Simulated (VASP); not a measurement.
Here is a VASP 6.6.1 calculation.

File INCAR:

```
SYSTEM = InAs
  PREC = Accurate
  ENCUT = 520
  EDIFF = 1E-7
  ISMEAR = -1
  SIGMA = 0.02
  LREAL = Auto
  LASPH = .TRUE.
  NELM = 60
  ALGO = Normal
  ISIF = 2
  LWAVE = .FALSE.
  LCHARG = .TRUE.
  GGA = PE
  LELF = .TRUE.
  LVHAR = .TRUE.
  NBANDS = 86
```

Contents of KPOINTS:

```
regular mesh
0
G
  2 2 2
  0 0 0
```

Contents of POSCAR:

```
InAs
1.0
    0.0000000000      6.1091831863      6.1091831863
    6.1091831863      0.0000000000      6.1091831863
    6.1091831863      6.1091831863      0.0000000000
In As
8 8
Direct
    0.0073849480      0.0097315792     -0.0098412502
   -0.0010560332     -0.0091410747      0.5028656706
   -0.0024368233      0.5132512652     -0.0018693170
   -0.0009463622      0.5042478521      0.4993079119
    0.4937601162      0.0032732690      0.0062555007
    0.5056771758      0.0106918549      0.5027204794
    0.5079957345      0.5015659060     -0.0041927045
    0.5052343997      0.4827022550      0.5036957325
    0.1164095065      0.1326365531      0.1287528915
    0.1102428884      0.1316017175      0.6237778249
    0.1308418778      0.6324629467      0.1201808781
    0.1266428713      0.6304737282      0.6165337305
    0.6269527174      0.1185160074      0.1302755173
    0.6367802178      0.1104465162      0.6359123440
    0.6194916545      0.6375916192      0.1219650774
    0.6286003190      0.6273219157      0.6219062981
```

Potentials or basis: VASP PAW PBE potentials, release 64 (In_d, As).

Run with:

```console
$ cat potpaw_PBE.64/In_d/POTCAR potpaw_PBE.64/As/POTCAR > POTCAR
$ mpirun -np 1 vasp_std > vasp.out
```

Q: Estimate the band gap on the k mesh.

A: 0.04 eV.

Q: What does it give for the pressure?

A: 2.7 GPa.

Q: What does it give for the largest force?

A: 1.054 eV/Å.

Forces on the atoms (eV/Å):
```
In   0.114  0.055 -0.457
In  -0.049  0.005  0.769
In  -0.124 -0.036 -0.035
In  -0.199 -0.200  0.080
In   0.442 -0.081 -0.069
In  -0.266 -0.474 -0.903
In  -0.181  0.069 -0.205
In   0.350 -0.126  0.591
As   0.060 -0.060  0.338
As  -0.446  0.433  0.670
As   0.024  0.024 -0.063
As  -0.288  0.802 -0.436
As   0.230 -0.102  0.445
As   0.529 -0.430 -0.078
As  -0.262  0.581 -0.423
As   0.065 -0.461 -0.224
```

Caveat: the k points lie up to 0.45 Å⁻¹ apart; the atoms stand as in a frame of molecular dynamics; semilocal functionals underestimate gaps, and a narrow one can read as zero; spin-orbit coupling is left out, which moves the levels of the heavy elements; forces of over 1 eV/Å act on the atoms, so gaps and moduli don't describe the material at rest.

Time and hardware: the PBE single point behind this (16 atoms in its input) needed 4.9 min of wall time on one MPI rank of Intel Xeon 6975P-C (Granite Rapids). The host was shared, so the time is rough.
